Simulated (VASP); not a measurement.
# W2N (P-3m1) in VASP: notebook

The runs below take W2N through single point, with PBEsol.

Everything below comes from runs of VASP 6.6.1. Logs are shortened: lines on timing, memory, paths and dates and some standing lists are left out, and cuts for length are marked.

## 1. The cell of the first run

The structure is trigonal, space group P-3m1 (No. 164). Conventional cell: a = 2.578 Å, b = 2.578 Å, c = 16.056 Å, α = 90.00°, β = 90.00°, γ = 120.00°. Within 2.6 Å of W (site symmetry 3m) lie 3 N at 1.91 Å and 7 W at 2.44 to 2.58 Å. Within 2.6 Å of W (site symmetry 3m) lie 1 N at 1.80 Å and 7 W at 2.49 to 2.58 Å. Within 2.6 Å of W (site symmetry 3m) lie 3 N at 1.99 Å and 7 W at 2.49 to 2.58 Å. Within 2.6 Å of N (site symmetry -3m) lie 6 W at 1.99 Å and 6 N at 2.58 Å. Within 2.4 Å of N (site symmetry 3m) lie 4 W at 1.80 to 1.91 Å.

## 2. Single point, PBEsol (strain -0.080 along x and y, -0.080 along z)

INCAR reads:

```
SYSTEM = W2N
PREC = Accurate
ENCUT = 520
EDIFF = 1E-6
ISMEAR = 0
SIGMA = 0.15
LREAL = .False.
LASPH = .True.
NELM = 60
ALGO = Normal
ISIF = 2
LWAVE = .False.
LCHARG = .False.
GGA = PS
NBANDS = 60
```

KPOINTS reads:

```
Automatic mesh
0
Gamma
  18 18 4
  0 0 0
```

POSCAR reads:

```
W2N
1.0
    2.5782671693      0.0000000000      0.0000000000
   -1.2891335846      2.2328448663      0.0000000000
    0.0000000000      0.0000000000     16.0555490960
W N
6 3
Direct
    0.0000000000      0.0000000000      0.0759303595
    0.0000000000      0.0000000000      0.9240696405
    0.3333333333      0.6666666667      0.2625177070
    0.6666666667      0.3333333333      0.7374822930
    0.3333333333      0.6666666667      0.4176067740
    0.6666666667      0.3333333333      0.5823932260
    0.0000000000      0.0000000000      0.5000000000
    0.3333333333      0.6666666667      0.1506839325
    0.6666666667      0.3333333333      0.8493160675
```

Potentials or basis: VASP PAW PBE potentials, release 64 (W_sv, N).

Started as:

```console
cat potpaw_PBE.64/W_sv/POTCAR potpaw_PBE.64/N/POTCAR > POTCAR
mpirun -np 1 vasp_std > vasp.out
```

OUTCAR:

```text
SYSTEM = W2N
   PREC = Accurate
   ENCUT = 520
   EDIFF = 1E-6
   ISMEAR = 0
   LREAL = .False.
   LASPH = .True.
   NELM = 60
   ISIF = 2
   GGA = PS

 ion  position               nearest neighbor table
   1  0.000  0.000  0.076-   8 1.91   8 1.91   8 1.91   2 2.44   3 3.35   3 3.35   3 3.35
   2  0.000  0.000  0.924-   9 1.91   9 1.91   9 1.91   1 2.44   4 3.35   4 3.35   4 3.35
   3  0.333  0.667  0.263-   8 1.80   5 2.49   1 3.35   1 3.35   1 3.35
   4  0.667  0.333  0.737-   9 1.80   6 2.49   2 3.35   2 3.35   2 3.35
   5  0.333  0.667  0.418-   7 1.99   7 1.99   7 1.99   3 2.49   6 3.04   6 3.04   6 3.04
   6  0.667  0.333  0.582-   7 1.99   7 1.99   7 1.99   4 2.49   5 3.04   5 3.04   5 3.04
   7  0.000  0.000  0.500-   5 1.99   6 1.99   5 1.99   6 1.99   6 1.99   5 1.99
   8  0.333  0.667  0.151-   3 1.80   1 1.91   1 1.91   1 1.91
   9  0.667  0.333  0.849-   4 1.80   2 1.91   2 1.91   2 1.91

  LATTYP: Found a hexagonal cell.
 ALAT       =     2.5782671693
 C/A-ratio  =     6.2272635230

  Lattice vectors:

 A1 = (   2.5782671693,   0.0000000000,   0.0000000000)
 A2 = (  -1.2891335846,   2.2328448663,   0.0000000000)
 A3 = (   0.0000000000,   0.0000000000,  16.0555490960)

Analysis of symmetry for initial positions (statically):
=====================================================================
 Subroutine PRICEL returns:
 Original cell was already a primitive cell.

 Routine SETGRP: Setting up the symmetry group for a
 hexagonal supercell.

 Subroutine GETGRP returns: Found 12 space group operations
 (whereof 12 operations were pure point group operations)
 out of a pool of 24 trial point group operations.

The static configuration has the point symmetry D_3d.

Analysis of symmetry for dynamics (positions and initial velocities):
=====================================================================
 Subroutine PRICEL returns:
 Original cell was already a primitive cell.

 Routine SETGRP: Setting up the symmetry group for a
 hexagonal supercell.

 Subroutine GETGRP returns: Found 12 space group operations
 (whereof 12 operations were pure point group operations)
 out of a pool of 24 trial point group operations.

The dynamic configuration has the point symmetry D_3d.

 Subroutine INISYM returns: Found 12 space group operations
 (whereof 12 operations are pure point group operations),
 and found     1 'primitive' translations

[... 115 lines left out ...]
   ISYM   =      2    0-nonsym 1-usesym 2-fastsym
   POTIM  = 0.5000    time-step for ionic-motion
   TEBEG  =    0.0;   TEEND  =   0.0 temperature during run
   PSTRESS=    0.0 pullay stress
   NELECT =      99.0000    total number of electrons
   NUPDOWN=      -1.0000    fix difference up-down
   EMIN   =  10.00;   EMAX   =-10.00  energy-range for DOS
   EFERMI =   0.00;   METHOD = LEGACY
   ISMEAR =     0;   SIGMA  =   0.15  broadening in eV -4-tet -1-fermi 0-gaus
   EFERMI_NEDOS =   21; number of points for ismear=-14 and -15
   IALGO  =     38    algorithm
   IMIX   =      4    mixing-type and parameters
     AMIX     =   0.40;   BMIX     =  1.00
     AMIX_MAG =   1.60;   BMIX_MAG =  1.00
  volume/ion in A,a.u.               =      10.27        69.31
  Fermi-wavevector in a.u.,A,eV,Ry     =   1.675005  3.165300 38.173058  2.805641
  Thomas-Fermi vector in A             =   2.759700
   LORBIT       =      0    0 simple, 1 ext, 2 COOP (PROOUT), +10 PAW based schemes
   GGA     = PS    functional components
   LHFCALC =     F    Hartree Fock is set to
   AEXX    =    0.0000 exact exchange contribution
   IVDW    =     0    specifies the selected vdW correction
   LEPSILON=     F    determine dielectric tensor
   LRPA    =     F    only Hartree local field effects (RPA)
 non-spin polarized calculation
 Gauss-broadening in eV      SIGMA  =   0.15
  energy-cutoff  :      520.00
  volume of cell :       92.43
 maximum number of plane-waves:      2516
   NGX =  9   NGY =  9   NGZ = 59

 number of electron      98.9999993 magnetization

 Free energy of the ion-electron system (eV)
  ---------------------------------------------------
  ext. energy  EPLUGINS =         0.00000000
  ---------------------------------------------------
  free energy    TOTEN  =       -95.73762433 eV

  energy without entropy =      -95.68551878  energy(sigma->0) =      -95.71157155

 E-fermi :  14.1750     XC(G=0): -14.7929

 val. band max:       14.1742307427   @ k =   0.3333   0.2778   0.0000
 cond. band min:      14.1784448060   @ k =   0.1667   0.0000   0.2500
 fundamental gap:      0.0042140633
 Fermi energy:        14.1750486389

 k-point     1 :       0.0000    0.0000    0.0000
  band No.  band energies     occupation
      1     -60.2162      2.00000
      2     -60.1835      2.00000
      3     -59.9173      2.00000
      4     -59.8095      2.00000
      5     -59.8080      2.00000
      6     -59.7957      2.00000
[... 1501 lines left out ...]
     59      19.4855      0.00000
     60      19.9635      0.00000

 [... further k-points ...]

------------------------ aborting loop because EDIFF is reached ----------------------------------------

  FORCE on cell =-STRESS in cart. coord.  units (eV):
  Direction    XX          YY          ZZ          XY          YZ          ZX
  --------------------------------------------------------------------------------------
  -------------------------------------------------------------------------------------
  Total       72.7418402     72.7418401     83.8683162      0.0000000      0.0000000     -0.0000000
  in kB     1260.9075176   1260.9075175   1453.7739244      0.0000000      0.0000000     -0.0000000
  external PRESSURE =    1325.1963198 kB  Pullay stress =       0.0000000 kB

 VOLUME and BASIS-vectors are now :
 -----------------------------------------------------------------------------
  energy-cutoff  :      520.00
  volume of cell :       92.43
      direct lattice vectors                 reciprocal lattice vectors
     2.578267169  0.000000000  0.000000000     0.387857400  0.223929574  0.000000000
    -1.289133585  2.232844866  0.000000000     0.000000000  0.447859148  0.000000000
     0.000000000  0.000000000 16.055549096     0.000000000  0.000000000  0.062283762

 POSITION                                       TOTAL-FORCE (eV/Angst)
 -----------------------------------------------------------------------------------
      0.00000      0.00000      1.21910        -0.000000      0.000000     -3.616601
      0.00000      0.00000     14.83645        -0.000000      0.000000      3.616601
     -0.00000      1.48856      4.21487         0.000000     -0.000000      2.840979
      1.28913      0.74428     11.84068        -0.000000      0.000000     -2.840979
     -0.00000      1.48856      6.70491         0.000000     -0.000000     -3.272590
      1.28913      0.74428      9.35064        -0.000000      0.000000      3.272590
      0.00000      0.00000      8.02777        -0.000000      0.000000      0.000000
     -0.00000      1.48856      2.41931         0.000000     -0.000000      1.482618
      1.28913      0.74428     13.63624        -0.000000      0.000000     -1.482618
 -----------------------------------------------------------------------------------
    total drift:                                0.000000     -0.000000      0.000000

  FREE ENERGIE OF THE ION-ELECTRON SYSTEM (eV)
  ---------------------------------------------------
  free  energy   TOTEN  =       -95.7376243278 eV

  energy  without entropy=      -95.6855187782  energy(sigma->0) =      -95.71157155
```

OSZICAR:

```text
N       E                     dE             d eps       ncg     rms          rms(c)
[... 13 lines left out ...]
DAV:  14    -0.957402417303E+02    0.44277E-02   -0.17047E-02 19688   0.848E-01    0.105E+00
DAV:  15    -0.957381578826E+02    0.20838E-02   -0.57208E-03 19656   0.347E-01    0.610E-01
DAV:  16    -0.957377864637E+02    0.37142E-03   -0.84376E-04 19084   0.147E-01    0.326E-01
DAV:  17    -0.957377008585E+02    0.85605E-04   -0.35595E-04 19732   0.824E-02    0.177E-01
DAV:  18    -0.957376409189E+02    0.59940E-04   -0.12472E-04 21380   0.596E-02    0.912E-02
DAV:  19    -0.957376329575E+02    0.79614E-05   -0.16633E-05 18660   0.232E-02    0.577E-02
DAV:  20    -0.957376242678E+02    0.86897E-05   -0.27966E-05 16868   0.254E-02    0.672E-03
DAV:  21    -0.957376243278E+02   -0.59947E-07   -0.19971E-06 11820   0.737E-03
   1 F= -.95737624E+02 E0= -.95711572E+02  d E =-.521055E-01
```

stdout:

```text
POSCAR found type information on POSCAR W N
 POSCAR found :  2 types and       9 ions
 scaLAPACK will be used
 -----------------------------------------------------------------------------
|                                                                             |
|                                                                             |
|     You enforced a specific xc type in the INCAR file but a different       |
|     I HOPE YOU KNOW WHAT YOU ARE DOING!                                     |
|                                                                             |
 -----------------------------------------------------------------------------

 LDA part: xc-table for (Slater+PW92), standard interpolation
 POSCAR, INCAR and KPOINTS ok, starting setup
 FFT: planning ... GRIDC
 FFT: planning ... GRID_SOFT
 FFT: planning ... GRID
 WAVECAR not read
 entering main loop
```

Run time: 7.8 min. Hardware: 1 thread of AMD EPYC 9R45 (Zen 5), shared host; peak memory 0.57 GiB.

Results:

- Free energy: -95.7376 eV
- Pressure: 132.5 GPa
- Largest force: 3.617 eV/Å
- Band gap on the k mesh: zero (an odd number of electrons rules out a gap without spin polarisation)

Forces on the atoms (eV/Å):
```
W    0.000  0.000 -3.617
W    0.000  0.000  3.617
W    0.000  0.000  2.841
W    0.000  0.000 -2.841
W    0.000  0.000 -3.273
W    0.000  0.000  3.273
N    0.000  0.000  0.000
N    0.000  0.000  1.483
N    0.000  0.000 -1.483
```

Stress tensor (GPa, compression positive):
```
126.09   0.00   0.00
  0.00 126.09   0.00
  0.00   0.00 145.38
```

Levels at points of the mesh, in eV from the Fermi level:
```tsv
k point	band 47	band 48	band 49	band 50	band 51	band 52	band 53	band 54
(0.00, 0.00, 0.00)	-0.80	-0.80	-0.71	-0.71	-0.61	0.34	0.34	0.36
(0.50, 0.00, 0.00)	-0.43	0.64	1.14	1.19	1.22	1.54	3.19	3.78
(0.00, 0.00, 0.50)	-0.80	-0.80	-0.71	-0.71	-0.66	0.32	0.32	0.39
(0.50, 0.00, 0.50)	-0.14	0.48	0.94	0.98	1.60	1.66	2.52	3.90
```

Caveat: the cell differs from its parent crystal (strain -0.080 along x and y, -0.080 along z); the stress differs along the axes, from 126 to 145 GPa; the PAW data sets were made with another functional, which shifts forces and pressure a little; spin-orbit coupling is left out, which moves the levels of the heavy elements.

## 3. Single point, PBEsol (strain -0.040 along x and y, -0.080 along z)

INCAR reads:

```
SYSTEM = W2N
PREC = Accurate ; ENCUT = 520
EDIFF = 1E-7 ; ISMEAR = 0
SIGMA = 0.15 ; LREAL = .FALSE.
LASPH = .TRUE. ; NELM = 80
ALGO = Normal ; ISIF = 2
LWAVE = .FALSE. ; LCHARG = .FALSE.
GGA = PS ; NBANDS = 60
```

KPOINTS reads:

```
regular mesh
0
G
  18 18 4
  0 0 0
```

POSCAR: that of step 2 with these lines changed.

```diff
@@ -2,4 +2,4 @@
 1.0
-    2.5782671693      0.0000000000      0.0000000000
-   -1.2891335846      2.2328448663      0.0000000000
+    2.6903657418      0.0000000000      0.0000000000
+   -1.3451828709      2.3299250779      0.0000000000
     0.0000000000      0.0000000000     16.0555490960
```

Potentials or basis: VASP PAW PBE potentials, release 64 (W_sv, N).

Started as:

```console
cat potpaw_PBE.64/W_sv/POTCAR potpaw_PBE.64/N/POTCAR > POTCAR
mpirun -np 1 vasp_std > vasp.out
```

It took 20 min on 1 thread of Intel Xeon 8259CL, shared host; peak memory 0.64 GiB.

Results (log left out):

```
Free energy            : -100.4857 eV
Pressure               : 76.5 GPa
Largest force          : 2.624 eV/Å
Band gap on the k mesh : zero (an odd number of electrons rules out a gap without spin polarisation)
```

Forces on the atoms (eV/Å):
```
W    0.000  0.000 -1.240
W    0.000  0.000  1.240
W    0.000  0.000  2.624
W    0.000  0.000 -2.624
W    0.000  0.000 -1.282
W    0.000  0.000  1.282
N    0.000  0.000  0.000
N    0.000  0.000 -0.921
N    0.000  0.000  0.921
```

Stress tensor (GPa, compression positive):
```
 63.48   0.00   0.00
  0.00  63.48   0.00
  0.00   0.00 102.58
```

Levels at points of the mesh, in eV from the Fermi level:
```csv
k point,band 46,band 47,band 48,band 49,band 50,band 51,band 52,band 53,band 54,band 55
"(0.00, 0.00, 0.00)",-0.83,-0.67,-0.67,-0.55,-0.55,-0.22,0.09,0.09,0.15,0.15
"(0.50, 0.00, 0.00)",-0.85,-0.40,0.40,0.85,0.94,1.36,1.65,2.99,3.30,3.44
"(0.00, 0.00, 0.50)",-0.75,-0.66,-0.66,-0.56,-0.56,-0.31,0.10,0.10,0.16,0.16
"(0.50, 0.00, 0.50)",-0.67,-0.20,0.21,0.84,1.33,1.34,1.61,2.15,3.51,4.16
```

Caveat: the cell differs from its parent crystal (strain -0.040 along x and y, -0.080 along z); the stress differs along the axes, from 63 to 103 GPa; the PAW data sets were made with another functional, which shifts forces and pressure a little; spin-orbit coupling is left out, which moves the levels of the heavy elements.
